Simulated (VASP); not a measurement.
# MgF2 (P4_2/mnm) in VASP: notebook, part 2 of 2

VASP 6.6.1.

## Step 3: Single point, r2SCAN

This run uses another cell than the first one, of 11.31 Å³/atom.

The input, POSCAR:

```
MgF2
1.0
    4.6867963900      0.0000000000      0.0000000000
    0.0000000000      4.6867963900      0.0000000000
    0.0000000000      0.0000000000      3.0894819600
Mg F
2 4
Direct
    0.0000000000      0.0000000000      0.0000000000
    0.5000000000      0.5000000000      0.5000000000
    0.3038128828      0.3038128828      0.0000000000
    0.1961871172      0.8038128828      0.5000000000
    0.6961871172      0.6961871172      0.0000000000
    0.8038128828      0.1961871172      0.5000000000
```

The input, INCAR.step1:

```
PREC = Accurate
ENCUT = 920
ISMEAR = -1
SIGMA = 0.02
LREAL = F
LASPH = T
NELM = 120
NBANDS = 33
GGA = PE
ALGO = Normal
EDIFF = 1E-5
LWAVE = T
LCHARG = F
GGA_COMPAT = F
```

The input, INCAR.step2:

```
PREC = Accurate
ENCUT = 920
EDIFF = 1E-6
ISMEAR = -1
SIGMA = 0.02
LREAL = F
LASPH = T
NELM = 120
ALGO = Normal
ISIF = 2
LWAVE = F
LCHARG = F
METAGGA = R2SCAN
LMIXTAU = T
NBANDS = 33
ISTART = 1
GGA_COMPAT = F
```

The input, KPOINTS:

```
Automatic mesh
0
Gamma
  6 6 10
```

Potentials or basis: VASP PAW PBE potentials, release 64 (Mg_sv, F).

Run with:

```
$ cat potpaw_PBE.64/Mg_sv/POTCAR potpaw_PBE.64/F/POTCAR > POTCAR
$ cp INCAR.step1 INCAR
$ mpirun -np 1 vasp_std > vasp.out
$ cp INCAR.step2 INCAR
$ mpirun -np 1 vasp_std > vasp.out
```

OUTCAR:

```text
PREC = Accurate
   ENCUT = 920
   EDIFF = 1E-6
   ISMEAR = -1
   LREAL = F
   LASPH = T
   NELM = 120
   ISIF = 2
   METAGGA = R2SCAN
   ISTART = 1

 ion  position               nearest neighbor table
   1  0.000  0.000  0.000-   3 2.01   5 2.01   4 2.02   6 2.02   4 2.02   6 2.02
   2  0.500  0.500  0.500-   4 2.01   6 2.01   5 2.02   3 2.02   3 2.02   5 2.02
   3  0.304  0.304  0.000-   1 2.01   2 2.02   2 2.02
   4  0.196  0.804  0.500-   2 2.01   1 2.02   1 2.02
   5  0.696  0.696  0.000-   1 2.01   2 2.02   2 2.02
   6  0.804  0.196  0.500-   2 2.01   1 2.02   1 2.02

  LATTYP: Found a simple tetragonal cell.
 ALAT       =     4.6867963900
 C/A-ratio  =     0.6591884313

  Lattice vectors:

 A1 = (   4.6867963900,   0.0000000000,   0.0000000000)
 A2 = (   0.0000000000,   4.6867963900,   0.0000000000)
 A3 = (   0.0000000000,   0.0000000000,   3.0894819600)

Analysis of symmetry for initial positions (statically):
=====================================================================
 Subroutine PRICEL returns:
 Original cell was already a primitive cell.

 Routine SETGRP: Setting up the symmetry group for a
 simple tetragonal supercell.

 Subroutine GETGRP returns: Found 16 space group operations
 (whereof  8 operations were pure point group operations)
 out of a pool of 16 trial point group operations.

The static configuration has the point symmetry D_2h.
 The point group associated with its full space group is D_4h.

Analysis of symmetry for dynamics (positions and initial velocities):
=====================================================================
 Subroutine PRICEL returns:
 Original cell was already a primitive cell.

[... 132 lines left out ...]
   EFERMI_NEDOS =   21; number of points for ismear=-14 and -15
   IALGO  =     38    algorithm
   IMIX   =      4    mixing-type and parameters
     AMIX     =   0.40;   BMIX     =  1.00
     AMIX_MAG =   1.60;   BMIX_MAG =  1.00
  volume/ion in A,a.u.               =      11.31        76.33
  Fermi-wavevector in a.u.,A,eV,Ry     =   1.458622  2.756395 28.947441  2.127577
  Thomas-Fermi vector in A             =   2.575284
   LORBIT       =      0    0 simple, 1 ext, 2 COOP (PROOUT), +10 PAW based schemes
   METAGGA = R2SCAN    functional components
   LHFCALC =     F    Hartree Fock is set to
   AEXX    =    0.0000 exact exchange contribution
   IVDW    =     0    specifies the selected vdW correction
   LEPSILON=     F    determine dielectric tensor
   LRPA    =     F    only Hartree local field effects (RPA)
 non-spin polarized calculation
  energy-cutoff  :      920.00
  volume of cell :       67.86
 maximum number of plane-waves:      4330
 NGX is ok and might be reduce to    48

 number of electron      47.9999995 magnetization

 Free energy of the ion-electron system (eV)
  ---------------------------------------------------
  ext. energy  EPLUGINS =         0.00000000
  ---------------------------------------------------
  free energy    TOTEN  =       -43.79875793 eV

  energy without entropy =      -43.79875793  energy(sigma->0) =      -43.79875793

 E-fermi :  -1.8641     XC(G=0): -10.2862

 val. band max:       -2.2408357746   @ k =   0.0000   0.0000   0.0000
 cond. band min:       5.5453195252   @ k =   0.0000   0.0000   0.0000
 fundamental gap:      7.7861552998
 Fermi energy:        -1.8640798931

 k-point     1 :       0.0000    0.0000    0.0000
  band No.  band energies     occupation
      1     -75.7019      2.00000
      2     -75.7013      2.00000
      3     -40.8411      2.00000
      4     -40.8411      2.00000
      5     -40.8141      2.00000
      6     -40.8141      2.00000
[... 853 lines left out ...]
     32      15.2456      0.00000
     33      16.5853      0.00000

 [... further k-points ...]

------------------------ aborting loop because EDIFF is reached ----------------------------------------

  FORCE on cell =-STRESS in cart. coord.  units (eV):
  Direction    XX          YY          ZZ          XY          YZ          ZX
  --------------------------------------------------------------------------------------
  -------------------------------------------------------------------------------------
  Total       -1.5887191     -1.5887191     -1.7344567     -0.0000000      0.0000000      0.0000000
  in kB      -37.5076512    -37.5076512    -40.9483314     -0.0000000      0.0000000      0.0000000
  external PRESSURE =     -38.6545446 kB  Pullay stress =       0.0000000 kB

 VOLUME and BASIS-vectors are now :
 -----------------------------------------------------------------------------
  energy-cutoff  :      920.00
  volume of cell :       67.86
      direct lattice vectors                 reciprocal lattice vectors
     4.686796390  0.000000000  0.000000000     0.213365360  0.000000000  0.000000000
     0.000000000  4.686796390  0.000000000     0.000000000  0.213365360  0.000000000
     0.000000000  0.000000000  3.089481960     0.000000000  0.000000000  0.323678860

 POSITION                                       TOTAL-FORCE (eV/Angst)
 -----------------------------------------------------------------------------------
      0.00000      0.00000      0.00000         0.000000     -0.000000      0.000000
      2.34340      2.34340      1.54474         0.000000     -0.000000      0.000000
      1.42391      1.42391      0.00000        -0.003128     -0.003128     -0.000000
      0.91949      3.76731      1.54474         0.003128     -0.003128      0.000000
      3.26289      3.26289      0.00000         0.003128      0.003128      0.000000
      3.76731      0.91949      1.54474        -0.003128      0.003128      0.000000
 -----------------------------------------------------------------------------------
    total drift:                               -0.000000      0.000000     -0.000000

  FREE ENERGIE OF THE ION-ELECTRON SYSTEM (eV)
  ---------------------------------------------------
  free  energy   TOTEN  =       -43.7987579325 eV

  energy  without entropy=      -43.7987579325  energy(sigma->0) =      -43.79875793
```

OSZICAR.step1:

```text
N       E                     dE             d eps       ncg     rms          rms(c)
DAV:   1     0.643265972641E+03    0.64327E+03   -0.41069E+04  3960   0.244E+03
DAV:   2     0.103432087416E+02   -0.63292E+03   -0.61310E+03  4722   0.601E+02
DAV:   3    -0.311403748118E+02   -0.41484E+02   -0.41069E+02  5887   0.138E+02
DAV:   4    -0.339555859870E+02   -0.28152E+01   -0.27999E+01  5431   0.283E+01
DAV:   5    -0.341120431928E+02   -0.15646E+00   -0.15644E+00  5044   0.375E+00    0.121E+01
DAV:   6    -0.314480230608E+02    0.26640E+01   -0.81430E+00  4672   0.178E+01    0.446E+00
DAV:   7    -0.314668917274E+02   -0.18869E-01   -0.24944E-01  4714   0.333E+00    0.255E+00
DAV:   8    -0.314870252279E+02   -0.20134E-01   -0.72568E-02  4393   0.245E+00    0.263E-01
DAV:   9    -0.314878240077E+02   -0.79878E-03   -0.10080E-02  5178   0.628E-01    0.161E-01
DAV:  10    -0.314883802907E+02   -0.55628E-03   -0.11783E-03  4396   0.250E-01    0.285E-02
DAV:  11    -0.314883805169E+02   -0.22621E-06   -0.34357E-05  4444   0.401E-02
   1 F= -.31488381E+02 E0= -.31488381E+02  d E =-.179459E-12
```

Wall time 8.2 min (1 thread of Intel Xeon Platinum 8559C (Emerald Rapids), shared host); peak memory 0.44 GiB.

Results:

```
Free energy            : -43.7988 eV
Pressure               : -3.9 GPa
Largest force          : 0.004 eV/Å
Band gap on the k mesh : 7.79 eV
```

Forces in eV/Å, atoms in the order of the input:
```
Mg   0.000  0.000  0.000
Mg   0.000  0.000  0.000
F   -0.003 -0.003  0.000
F    0.003 -0.003  0.000
F    0.003  0.003  0.000
F   -0.003  0.003  0.000
```

Caveat: the cell stands under tension; the PAW data sets were made with another functional, which shifts forces and pressure a little.
